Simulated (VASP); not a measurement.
# Nb2SiO3 (Amm2) in VASP: a series of runs

Nb2SiO3 is run at these levels: PBE; tasks: single point.

All numbers are computed with VASP 6.6.1; they aren't measurements. Logs are shortened: lines on timing, memory, paths and dates and some standing lists are left out, and cuts for length are marked.

### Step 1. The cell of the first run

Symmetry: Amm2, No. 38, orthorhombic system. Conventional cell: a = 3.004 Å, b = 6.771 Å, c = 8.330 Å, α = 90.00°, β = 90.00°, γ = 90.00°. Within 2.8 Å of Nb (site symmetry mm2) lie 4 O at 2.11 to 2.12 Å and 2 Si at 2.55 Å. Within 2.7 Å of Nb (site symmetry mm2) lie 5 O at 2.03 to 2.09 Å and 1 Si at 2.68 Å. Si (site symmetry mm2) has 5 Nb at 2.55 to 3.70 Å and 11 O at 2.95 to 3.56 Å and 2 Si at 3.00 Å within 3.7 Å. O (site symmetry mm2) has 3 Nb at 2.09 to 2.12 Å within 2.8 Å. Within 2.7 Å of O (site symmetry m) lie 3 Nb at 2.03 to 2.11 Å and 1 O at 2.56 Å.

### Step 2. Single point, PBE

The input, INCAR:

```
SYSTEM = Nb2SiO3
ALGO = Normal ; EDIFF = 1E-6
ENCUT = 600 ; GGA = PE
GGA_COMPAT = .FALSE. ; ISIF = 2
ISMEAR = 0 ; LASPH = .TRUE.
LCHARG = .TRUE. ; LELF = .TRUE.
LREAL = .FALSE. ; LVHAR = .TRUE.
LWAVE = .FALSE. ; NBANDS = 33
NELM = 120 ; PREC = Accurate
SIGMA = 0.15
```

The input, KPOINTS:

```
k-points
0
G
  4 3 3
  0 0 0
```

The input, POSCAR:

```
Nb2SiO3
1.0
    3.0044605109      0.0000000000      0.0000000000
    0.0000000000      3.3853186007      4.1649438183
    0.0000000000     -3.3853186007      4.1649438183
Nb Si O
2 1 3
Direct
    0.5000000000      0.4735433285      0.4735433285
    0.0000000000      0.0423916641      0.0423916641
    0.0000000000      0.7211601440      0.7211601440
    0.0000000000      0.2932164691      0.2932164691
    0.5000000000      0.1739877943      0.7957006000
    0.5000000000      0.7957006000      0.1739877943
```

Potentials or basis: VASP PAW PBE potentials, release 64 (Nb_sv, Si, O).

Started as:

```
$ cat potpaw_PBE.64/Nb_sv/POTCAR potpaw_PBE.64/Si/POTCAR potpaw_PBE.64/O/POTCAR > POTCAR
$ mpirun -np 1 vasp_std > vasp.out
```

OUTCAR:

```text
SYSTEM = Nb2SiO3
   EDIFF = 1E-6
   ENCUT = 600
   GGA = PE
   ISIF = 2
   ISMEAR = 0
   LASPH = .TRUE.
   LREAL = .FALSE.
   NELM = 120
   PREC = Accurate

 ion  position               nearest neighbor table
   1  0.500  0.474  0.474-   5 2.11   6 2.11   4 2.12   4 2.12   3 2.55   3 2.55
   2  0.000  0.042  0.042-   5 2.03   6 2.03   5 2.03   6 2.03   4 2.09   3 2.68
   3  0.000  0.721  0.721-   1 2.55   1 2.55   2 2.68
   4  0.000  0.293  0.293-   2 2.09   1 2.12   1 2.12
   5  0.500  0.174  0.796-   2 2.03   2 2.03   1 2.11
   6  0.500  0.796  0.174-   2 2.03   2 2.03   1 2.11

  LATTYP: Found a base centered orthorhombic cell.
 ALAT       =     6.7706372014
 B/A-ratio  =     1.2302959661
 C/A-ratio  =     0.4437485604

  Lattice vectors:

 A1 = (   0.0000000000,   3.3853186007,  -4.1649438183)
 A2 = (   0.0000000000,   3.3853186007,   4.1649438183)
 A3 = (   3.0044605109,   0.0000000000,   0.0000000000)

Analysis of symmetry for initial positions (statically):
=====================================================================
 Subroutine PRICEL returns:
 Original cell was already a primitive cell.

 Routine SETGRP: Setting up the symmetry group for a
 base centered orthorhombic supercell.

 Subroutine GETGRP returns: Found  4 space group operations
 (whereof  4 operations were pure point group operations)
 out of a pool of  8 trial point group operations.

The static configuration has the point symmetry C_2v.

Analysis of symmetry for dynamics (positions and initial velocities):
=====================================================================
 Subroutine PRICEL returns:
 Original cell was already a primitive cell.

 Routine SETGRP: Setting up the symmetry group for a
 base centered orthorhombic supercell.

 Subroutine GETGRP returns: Found  4 space group operations
 (whereof  4 operations were pure point group operations)
 out of a pool of  8 trial point group operations.

The dynamic configuration has the point symmetry C_2v.

 Subroutine INISYM returns: Found  4 space group operations
 (whereof  4 operations are pure point group operations),
 and found     1 'primitive' translations

----------------------------------------------------------------------------------------

                                     Primitive cell

  volume of cell :      84.7238

  direct lattice vectors                    reciprocal lattice vectors
     3.004460511  0.000000000  0.000000000     0.332838457  0.000000000  0.000000000
     0.000000000  3.385318601  4.164943818     0.000000000  0.147696586  0.120049639
     0.000000000 -3.385318601  4.164943818     0.000000000 -0.147696586  0.120049639

  length of vectors
     3.004460511  5.367228245  5.367228245     0.332838457  0.190331808  0.190331808

  position of ions in fractional coordinates (direct lattice)
     0.500000000  0.473543328  0.473543328
     0.000000000  0.042391664  0.042391664
     0.000000000  0.721160144  0.721160144
     0.000000000  0.293216469  0.293216469
     0.500000000  0.173987794  0.795700600
     0.500000000  0.795700600  0.173987794

  ion indices of the primitive-cell ions
   primitive index   ion index
                 1           1
                 2           2
                 3           3
                 4           4
                 5           5
                 6           6

----------------------------------------------------------------------------------------

 KPOINTS: k-points

Automatic generation of k-mesh.
 Grid dimensions read from file:
 generate k-points for:    4    3    3

 Generating k-lattice:

  Cartesian coordinates                     Fractional coordinates (reciprocal lattice)
     0.083209614  0.000000000  0.000000000     0.250000000  0.000000000  0.000000000
     0.000000000  0.049232195  0.040016546     0.000000000  0.333333333 -0.000000000
     0.000000000 -0.049232195  0.040016546     0.000000000 -0.000000000  0.333333333

  Length of vectors
     0.083209614  0.063443936  0.063443936

  Shift w.r.t. Gamma in fractional coordinates (k-lattice)
     0.000000000  0.000000000  0.000000000

 Subroutine IBZKPT returns following result:
 ===========================================

 Found     12 irreducible k-points:

 Following reciprocal coordinates:
            Coordinates               Weight
  0.000000  0.000000  0.000000      1.000000
  0.250000  0.000000  0.000000      2.000000
  0.500000  0.000000  0.000000      1.000000
  0.000000  0.333333  0.000000      4.000000
  0.250000  0.333333  0.000000      8.000000
  0.500000  0.333333  0.000000      4.000000
  0.000000  0.333333  0.333333      2.000000
  0.250000  0.333333  0.333333      4.000000
  0.500000  0.333333  0.333333      2.000000
  0.000000 -0.333333  0.333333      2.000000
  0.250000 -0.333333  0.333333      4.000000
  0.500000 -0.333333  0.333333      2.000000
   k-points           NKPTS =     12   k-points in BZ     NKDIM =     12   number of bands    NBANDS=     33
   number of dos      NEDOS =    301   number of ions     NIONS =      6
   total plane-waves  NPLWV =  55296
   dimension x,y,z NGX =    24 NGY =   48 NGZ =   48
   dimension x,y,z NGXF=    48 NGYF=   96 NGZF=   96
   ions per type =               2   1   3
   NGX,Y,Z   is equivalent  to a cutoff of  13.28, 14.87, 14.87 a.u.
   NGXF,Y,Z  is equivalent  to a cutoff of  26.56, 29.74, 29.74 a.u.
 SYSTEM =  Nb2SiO3
   PREC   = accura    normal or accurate (medium, high low for compatibility)
   ISTART =      0    job   : 0-new  1-cont  2-samecut
   ICHARG =      2    charge: 1-file 2-atom 10-const
   ISPIN  =      1    spin polarized calculation?
   LNONCOLLINEAR =      F non collinear calculations
   LSORBIT =      F    spin-orbit coupling
   LASPH  =      T    aspherical Exc in radial PAW
   ENCUT  =  600.0 eV  44.10 Ry    6.64 a.u.   6.00 10.72 10.72*2*pi/ulx,y,z
   NELM   =    120;   NELMIN=  2; NELMDL= -5     # of ELM steps
   EDIFF  = 0.1E-05   stopping-criterion for ELM
   LREAL  =      F    real-space projection
   EDIFFG = 0.1E-04   stopping-criterion for IOM
   NSW    =      0    number of steps for IOM
   IBRION =     -1    ionic relax: 0-MD 1-quasi-New 2-CG
   NFREE  =      0    steps in history (QN), initial steepest desc. (CG)
   ISIF   =      2    stress and relaxation
   ISYM   =      2    0-nonsym 1-usesym 2-fastsym
   POTIM  = 0.5000    time-step for ionic-motion
   TEBEG  =    0.0;   TEEND  =   0.0 temperature during run
   PSTRESS=    0.0 pullay stress
   NELECT =      48.0000    total number of electrons
   NUPDOWN=      -1.0000    fix difference up-down
   EMIN   =  10.00;   EMAX   =-10.00  energy-range for DOS
   EFERMI =   0.00;   METHOD = LEGACY
   ISMEAR =     0;   SIGMA  =   0.15  broadening in eV -4-tet -1-fermi 0-gaus
   EFERMI_NEDOS =   21; number of points for ismear=-14 and -15
   IALGO  =     38    algorithm
   IMIX   =      4    mixing-type and parameters
     AMIX     =   0.40;   BMIX     =  1.00
     AMIX_MAG =   1.60;   BMIX_MAG =  1.00
  volume/ion in A,a.u.               =      14.12        95.29
  Fermi-wavevector in a.u.,A,eV,Ry     =   1.354628  2.559877 24.966937  1.835018
  Thomas-Fermi vector in A             =   2.481784
   LORBIT       =      0    0 simple, 1 ext, 2 COOP (PROOUT), +10 PAW based schemes
   GGA     = PE    functional components
   LHFCALC =     F    Hartree Fock is set to
   AEXX    =    0.0000 exact exchange contribution
   IVDW    =     0    specifies the selected vdW correction
   LEPSILON=     F    determine dielectric tensor
   LRPA    =     F    only Hartree local field effects (RPA)
 non-spin polarized calculation
 Gauss-broadening in eV      SIGMA  =   0.15
  energy-cutoff  :      600.00
  volume of cell :       84.72
 maximum number of plane-waves:      2846
   NGX = 13   NGY = 21   NGZ = 21

 number of electron      47.9999999 magnetization

 Free energy of the ion-electron system (eV)
  ---------------------------------------------------
  ext. energy  EPLUGINS =         0.00000000
  ---------------------------------------------------
  free energy    TOTEN  =       -50.31178758 eV

  energy without entropy =      -50.28690289  energy(sigma->0) =      -50.29934523

 E-fermi :   7.6814     XC(G=0): -10.9211

 val. band max:        7.6075288948   @ k =   0.0000   0.3333   0.3333
 cond. band min:       7.7078536579   @ k =   0.0000   0.0000   0.0000
 fundamental gap:      0.1003247631
 Fermi energy:         7.6814062469

 k-point     1 :       0.0000    0.0000    0.0000
  band No.  band energies     occupation
      1     -49.0004      2.00000
      2     -48.0900      2.00000
      3     -25.2624      2.00000
      4     -24.9949      2.00000
      5     -24.8625      2.00000
      6     -24.4436      2.00000
[... 25 lines left out ...]
     32      11.8900      0.00000
     33      13.0072      0.00000

 k-point     2 :       0.2500    0.0000    0.0000
  band No.  band energies     occupation
      1     -48.9648      2.00000
      2     -48.0594      2.00000
      3     -25.3188      2.00000
      4     -25.1508      2.00000
      5     -24.9436      2.00000
      6     -24.4216      2.00000
[... 25 lines left out ...]
     32      12.5144      0.00000
     33      12.6079      0.00000

 k-point     3 :       0.5000    0.0000    0.0000
  band No.  band energies     occupation
      1     -48.9288      2.00000
      2     -48.0286      2.00000
      3     -25.7309      2.00000
      4     -25.0323      2.00000
      5     -24.9030      2.00000
      6     -24.4027      2.00000
[... 25 lines left out ...]
     32      11.7733      0.00000
     33      12.7934      0.00000

 k-point     4 :       0.0000    0.3333    0.0000
  band No.  band energies     occupation
      1     -49.0004      2.00000
      2     -48.0901      2.00000
      3     -25.2481      2.00000
      4     -24.9974      2.00000
      5     -24.8624      2.00000
      6     -24.4603      2.00000
[... 241 lines left out ...]
     32      12.0814      0.00000
     33      12.6496      0.00000

 k-point    11 :       0.2500   -0.3333    0.3333
  band No.  band energies     occupation
      1     -48.9647      2.00000
      2     -48.0594      2.00000
      3     -25.3236      2.00000
      4     -25.1432      2.00000
      5     -24.9459      2.00000
      6     -24.4252      2.00000
[... 25 lines left out ...]
     32      11.9446      0.00000
     33      12.7802      0.00000

 k-point    12 :       0.5000   -0.3333    0.3333
  band No.  band energies     occupation
      1     -48.9288      2.00000
      2     -48.0285      2.00000
      3     -25.7360      2.00000
      4     -25.0338      2.00000
      5     -24.9051      2.00000
      6     -24.3984      2.00000
[... 25 lines left out ...]
     32      11.7193      0.00000
     33      13.2047      0.00000

------------------------ aborting loop because EDIFF is reached ----------------------------------------

  FORCE on cell =-STRESS in cart. coord.  units (eV):
  Direction    XX          YY          ZZ          XY          YZ          ZX
  --------------------------------------------------------------------------------------
  -------------------------------------------------------------------------------------
  Total       -0.1910804     -0.2323270     -0.1616822      0.0000000      0.0000000      0.0000000
  in kB       -3.6134451     -4.3934433     -3.0575072      0.0000000      0.0000000      0.0000000
  external PRESSURE =      -3.6881319 kB  Pullay stress =       0.0000000 kB

 VOLUME and BASIS-vectors are now :
 -----------------------------------------------------------------------------
  energy-cutoff  :      600.00
  volume of cell :       84.72
      direct lattice vectors                 reciprocal lattice vectors
     3.004460511  0.000000000  0.000000000     0.332838457  0.000000000  0.000000000
     0.000000000  3.385318601  4.164943818     0.000000000  0.147696586  0.120049639
     0.000000000 -3.385318601  4.164943818     0.000000000 -0.147696586  0.120049639

 POSITION                                       TOTAL-FORCE (eV/Angst)
 -----------------------------------------------------------------------------------
      1.50223      0.00000      3.94456         0.000000      0.000000      0.017502
      0.00000      0.00000      0.35312         0.000000      0.000000     -0.014528
      0.00000      0.00000      6.00718         0.000000      0.000000      0.008008
      0.00000      0.00000      2.44246         0.000000      0.000000     -0.018695
      1.50223     -2.10470      4.03870         0.000000      0.009431      0.003856
      1.50223      2.10470      4.03870         0.000000     -0.009431      0.003856
 -----------------------------------------------------------------------------------
    total drift:                                0.000000     -0.000000     -0.000023

  FREE ENERGIE OF THE ION-ELECTRON SYSTEM (eV)
  ---------------------------------------------------
  free  energy   TOTEN  =       -50.3117875777 eV

  energy  without entropy=      -50.2869028881  energy(sigma->0) =      -50.29934523
```

Wall time 69 s (1 thread of Intel Xeon 8259CL, shared host); peak memory 0.24 GiB.

What came out:

```
Free energy            : -50.3118 eV
Pressure               : -0.4 GPa
Largest force          : 0.019 eV/Å
Band gap on the k mesh : zero (bands 24 and 25 overlap by 0.23 eV)
```

Forces in eV/Å, atoms in the order of the input:
```
Nb   0.000  0.000  0.018
Nb   0.000  0.000 -0.015
Si   0.000  0.000  0.008
O    0.000  0.000 -0.019
O    0.000  0.009  0.004
O    0.000 -0.009  0.004
```

Stress tensor (GPa, compression positive):
```
-0.36  0.00  0.00
 0.00 -0.44  0.00
 0.00  0.00 -0.31
```

Caveat: the k points lie up to 0.52 Å⁻¹ apart.

### Step 3. Single point, PBE

This run uses another cell than the first one, of 11.47 Å³/atom.

The input, INCAR:

```
PREC = Accurate ; ENCUT = 600
EDIFF = 1E-6 ; ISMEAR = 0
SIGMA = 0.15 ; LREAL = F
LASPH = T ; NELM = 120
ALGO = Normal ; ISIF = 2
LWAVE = F ; LCHARG = T
GGA = PE ; LELF = T
LVHAR = T ; NBANDS = 33
GGA_COMPAT = F
```

The input, KPOINTS:

```
regular mesh
0
Gamma
  4 4 4
```

The input, POSCAR:

```
Nb2SiO3
1.0
    3.6294409887      0.0000000000      0.0000000000
    0.0000000000      1.3862534626      6.8420297369
    0.0000000000     -1.3862534626      6.8420297369
Nb Si O
2 1 3
Direct
    0.0000000000      0.0679752548      0.0679752548
    0.5000000000      0.9081395356      0.9081395356
    0.0000000000      0.7394819783      0.7394819783
    0.5000000000      0.2916344675      0.2916344675
    0.0000000000      0.4395080905      0.4395080905
    0.5000000000      0.5530434133      0.5530434133
```

Potentials or basis: VASP PAW PBE potentials, release 64 (Nb_sv, Si, O).

Started as:

```
$ cat potpaw_PBE.64/Nb_sv/POTCAR potpaw_PBE.64/Si/POTCAR potpaw_PBE.64/O/POTCAR > POTCAR
$ mpirun -np 1 vasp_std > vasp.out
```

Wall time 3 min (1 thread of Intel Xeon 8259CL, shared host); peak memory 0.32 GiB.

The run converged. Its results:

```yaml
Free_energy: -48.3966 eV
Pressure: -0.4 GPa
Largest_force: 0.042 eV/Å
Band_gap_on_the_k_mesh: zero (bands 24 and 25 overlap by 0.96 eV)
```

Forces in eV/Å, atoms in the order of the input:
```
Nb   0.000  0.000 -0.028
Nb   0.000  0.000  0.036
Si   0.000  0.000 -0.042
O    0.000  0.000  0.042
O    0.000  0.000 -0.006
O    0.000  0.000 -0.002
```

Stress tensor (GPa, compression positive):
```
-0.68  0.00  0.00
 0.00 -0.11  0.00
 0.00  0.00 -0.55
```

Levels at points of the mesh, in eV from the Fermi level:
```tsv
k point	band 20	band 21	band 22	band 23	band 24	band 25	band 26	band 27	band 28	band 29
(0.00, 0.00, 0.00)	-4.26	-3.91	-2.89	-2.50	-0.47	-0.30	0.41	1.18	1.29	2.27
(0.50, 0.00, 0.00)	-4.51	-3.50	-2.10	-2.07	0.19	0.65	1.83	2.17	2.19	3.07
(0.00, 0.50, 0.00)	-4.46	-3.26	-2.16	-1.75	0.00	1.47	1.96	2.69	3.19	3.30
(0.50, 0.50, 0.00)	-4.30	-3.89	-2.05	-0.99	-0.79	0.88	0.97	1.35	1.36	2.33
(0.00, 0.50, 0.50)	-4.09	-3.94	-3.21	-2.54	-1.04	-0.47	0.82	1.18	2.03	2.28
(0.50, 0.50, 0.50)	-4.56	-3.97	-1.93	-1.91	0.49	0.65	1.03	2.06	2.08	2.33
```

Caveat: the k points lie up to 0.58 Å⁻¹ apart, too coarse for converged energies and pressures of a metal.
